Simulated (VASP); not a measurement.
Wanted: the native input for a VASP 6.6.1 run.

```
Task                   : relaxation of cell and atoms
Functional             : PBE
Potentials or basis    : VASP PAW PBE potentials, release 64 (Si, Ge_d, Pt)
Cutoff                 : 500 eV
k mesh                 : 4 × 4 × 3
Occupations            : gaussian, width 0.2 eV
Spin                   : no spin polarisation
Dipole correction      : no
Further INCAR settings : ALGO = Normal; EDIFF = 1e-07; IBRION = 2; EDIFFG = -0.08; NSW = 36; ISIF = 3
```

The structure of SiGe3Pt lies in POSCAR:

```
SiGe3Pt
1.0
    4.2696397600      0.0000000000      0.0000000000
   -2.1348198800      3.6976165000      0.0000000000
    0.0000000000      0.0000000000      5.1244275600
Si Ge Pt
1 3 1
Direct
    0.0000000000      0.0000000000      0.5000000000
    0.6666666700      0.3333333300      0.2489190000
    0.6666666700      0.3333333300      0.7510810000
    0.0000000000      0.0000000000      0.0000000000
    0.3333333300      0.6666666700      0.0000000000
```

The cell was generated, and may not be a known phase.

The input as run:

INCAR

```
ALGO = Normal
EDIFF = 1E-7
EDIFFG = -0.08
ENCUT = 500
GGA = PE
GGA_COMPAT = False
IBRION = 2
ISIF = 3
ISMEAR = 0
LASPH = True
LCHARG = False
LREAL = False
LWAVE = False
NELM = 120
NELMIN = 4
NSW = 36
PREC = Accurate
SIGMA = 0.2
```

KPOINTS

```
k-points
0
Gamma
  4 4 3
```

Potentials or basis: VASP PAW PBE potentials, release 64 (Si, Ge_d, Pt).

Command:

```console
$ cat potpaw_PBE.64/Si/POTCAR potpaw_PBE.64/Ge_d/POTCAR potpaw_PBE.64/Pt/POTCAR > POTCAR
$ mpirun -np 1 vasp_std > vasp.out
```

Results of the run:

The relaxed volume is 19.13 Å³/atom. The relaxed cell is a = 4.334 Å, b = 4.334 Å, c = 5.881 Å, α = 90.00°, β = 90.00°, γ = 120.00°, the space group after relaxing (to 0.1 Å) is P-6m2 (No. 187) and the energy gained by relaxing is 220.6 meV/atom. The ionic steps are 9, the pressure after relaxing is -0.1 GPa and the largest force after relaxing is 0.019 eV/Å. The band gap on the k mesh is zero (bands 28 and 29 overlap by 0.72 eV).

Caveat: the k points lie up to 0.42 Å⁻¹ apart in the final cell, too coarse for converged energies and pressures of a metal; the volume moved by over 15 % at a fixed basis, so the end points are rough; spin-orbit coupling is left out, which moves the levels of the heavy elements.

It took 3.1 min on 1 thread of Intel(R) Xeon(R) Processor (Emerald Rapids), on a shared host, peak memory 0.21 GiB.
